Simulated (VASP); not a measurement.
Write the native input for VASP 6.6.1 that does the following.

```yaml
Task: single point
Functional: PBE
Potentials_or_basis: VASP PAW PBE potentials, release 64 (Cd, O)
Cutoff: 600 eV
k_mesh: 7 × 7 × 7
Occupations: methfessel-paxton, width 0.05 eV
Spin: no spin polarisation
Dipole_correction: no
Further_INCAR_settings: ALGO = Normal; EDIFF = 1e-06; NBANDS = 16
```

The structure of CdO lies in POSCAR:

```
CdO
1.0
    0.0000000000      2.3495000000      2.3495000000
    2.3495000000      0.0000000000      2.3495000000
    2.3495000000      2.3495000000      0.0000000000
Cd O
1 1
Direct
    0.0044630000     -0.0095370000     -0.0014180000
    0.4924500000      0.4977320000      0.5023720000
```

These files were run (other wordings do the same):

INCAR

```
SYSTEM = CdO
ALGO = Normal ; EDIFF = 1E-6
ENCUT = 600 ; GGA = PE
GGA_COMPAT = .False. ; ISIF = 2
ISMEAR = 1 ; LASPH = .True.
LCHARG = .True. ; LELF = .True.
LREAL = .False. ; LVHAR = .True.
LWAVE = .False. ; NBANDS = 16
NELM = 120 ; PREC = Accurate
SIGMA = 0.05
```

KPOINTS

```
k-points
0
Gamma
  7 7 7
  0 0 0
```

Potentials or basis: VASP PAW PBE potentials, release 64 (Cd, O).

Run with:

```console
$ cat potpaw_PBE.64/Cd/POTCAR potpaw_PBE.64/O/POTCAR > POTCAR
$ mpirun -np 1 vasp_std > vasp.out
```

It gave:

The pressure is 7.5 GPa and the largest force is 0.136 eV/Å. The band gap on the k mesh is zero (bands 9 and 10 overlap by 0.36 eV).

Caveat: the cell stands under pressure; semilocal functionals underestimate gaps, and a narrow one can read as zero.

It took 59 s on 1 thread of Intel Xeon 8259CL, with other jobs on the host, peak memory 0.23 GiB.
